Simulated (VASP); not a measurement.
Here is a VASP 6.6.1 calculation.

Contents of POSCAR:

```
C
1.0
    0.0000000000      1.7789244061      1.7789244061
    1.7789244061      0.0000000000      1.7789244061
    1.7789244061      1.7789244061      0.0000000000
C
2
Direct
    0.0000000000      0.0000000000      0.0000000000
    0.2500000000      0.2500000000      0.2500000000
```

Contents of INCAR.step1:

```
ALGO = Normal
EDIFF = 1E-5
ENCUT = 660
GGA = PE
GGA_COMPAT = False
ISMEAR = 0
LASPH = True
LCHARG = False
LREAL = False
LWAVE = True
NBANDS = 11
NELM = 120
PREC = Accurate
SIGMA = 0.02
```

INCAR.step2

```
ALGO = Normal
BPARAM = 11.95
CPARAM = 0.0093
EDIFF = 1E-6
ENCUT = 660
GGA_COMPAT = False
ISIF = 2
ISMEAR = 0
ISTART = 1
IVDW_NL = 2
LASPH = True
LCHARG = False
LMIXTAU = True
LREAL = False
LUSE_VDW = True
LWAVE = False
METAGGA = R2SCAN
NBANDS = 11
NELM = 120
PREC = Accurate
SIGMA = 0.02
```

The input KPOINTS:

```
k-points
0
Gamma
  12 12 12
```

Potentials or basis: VASP PAW PBE potentials, release 64 (C).

Run with:

```bash
$ cat potpaw_PBE.64/C/POTCAR > POTCAR
$ cp INCAR.step1 INCAR
$ mpirun -np 1 vasp_std > vasp.out
$ cp INCAR.step2 INCAR
$ mpirun -np 1 vasp_std > vasp.out
```

**Question.** Estimate the pressure.

**Answer.** 0.2 GPa.

**Question.** What does it give for the band gap on the k mesh?

**Answer.** 4.33 eV (least direct gap 5.85 eV).

Caveat: the PAW data sets were made with another functional, which shifts forces and pressure a little. A k mesh can miss the band edges.

The VASP run behind this (2 atoms in its input) needed 41 s on one MPI rank of Intel Xeon 8481C. The host was shared with other jobs.
